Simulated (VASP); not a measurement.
The system is SnGe3O8.

```xyz
12
Lattice="-2.9928 3.2147 3.2649 2.9928 -3.2147 3.2649 2.9928 3.2147 -3.2649" Properties=species:S:1:pos:R:3 pbc="T T T"
Sn    2.9928    0.0000    0.0000
Ge    0.0000    0.0000    0.0000
Ge    1.5119    0.0000    3.2649
Ge    1.4809    3.2147    0.0000
O     0.0000    0.0000    4.4931
O     0.0000    3.2147    1.2077
O     1.5942    1.9379    3.2649
O    -1.5942    1.9379    3.2649
O     0.0000    0.0000    2.0366
O     2.9928    0.0000    2.0571
O     4.5870    1.2768    0.0000
O     1.3987    1.2768    0.0000
```

Base run:

| Item | Value |
| --- | --- |
| Program | VASP 6.6.1 |
| Functional | r2SCAN |
| Potentials or basis | VASP PAW PBE potentials, release 64 (Sn_d, Ge_d, O) |
| Cutoff | 660 eV |
| k mesh | 6 × 6 × 6 |
| Occupations | gaussian, width 0.02 eV |
| Spin | no spin polarisation |

Its results: band gap on the k mesh 1.54 eV; pressure -9.0 GPa; largest force 0.094 eV/Å.

Task: The run is repeated on the same cell with these changes: functional from r2SCAN to PBE; cutoff from 660 eV to 600 eV. What comes out?

Result: Band gap on the k mesh 0.90 eV; pressure 0.1 GPa; largest force 0.040 eV/Å.

Caveats: spin-orbit coupling is left out, which moves the levels of the heavy elements; the cell stands under tension (at least some runs); the PAW data sets were made with another functional, which shifts forces and pressure a little (at least some runs).

Wall times with 12 atoms in the input: PBE single point, 5.5 min on one MPI rank of Intel Xeon 6975P-C (Granite Rapids); r2SCAN single point, 64 min on one MPI rank of virtual AMD Turin. Launch command: `mpirun -np 1 vasp_std > vasp.out`. This isn't a like-for-like benchmark. The hosts were shared, so the times are rough.
